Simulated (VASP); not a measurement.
Here is a VASP 6.6.1 calculation.

INCAR

```
PREC = Accurate
ENCUT = 500
EDIFF = 1E-6
ISMEAR = -1
SIGMA = 0.08
LREAL = False
LASPH = True
NELM = 120
ALGO = Normal
ISIF = 2
LWAVE = False
LCHARG = False
GGA = PE
NBANDS = 10
GGA_COMPAT = False
```

Contents of KPOINTS:

```
Automatic mesh
0
Gamma
  15 15 15
```

POSCAR

```
Br
1.0
    0.0000000000      2.2103849978      2.2103849978
    2.2103849978      0.0000000000      2.2103849978
    2.2103849978      2.2103849978      0.0000000000
Br
1
Direct
    0.0000000000      0.0000000000      0.0000000000
```

Potentials or basis: VASP PAW PBE potentials, release 64 (Br).

Launch:

```sh
$ cat potpaw_PBE.64/Br/POTCAR > POTCAR
$ mpirun -np 1 vasp_std > vasp.out
```

Predict the pressure.

9.6 GPa.

Predict the band gap on the k mesh.

zero (an odd number of electrons rules out a gap without spin polarisation).

Caveat: the cell stands under pressure; an odd number of electrons without spin polarisation forces a metal; a magnetic or distorted state may lie lower.

The PBE single point behind this took 15 s of wall time on one MPI rank of Intel Xeon 8481C. The host was shared with other jobs.
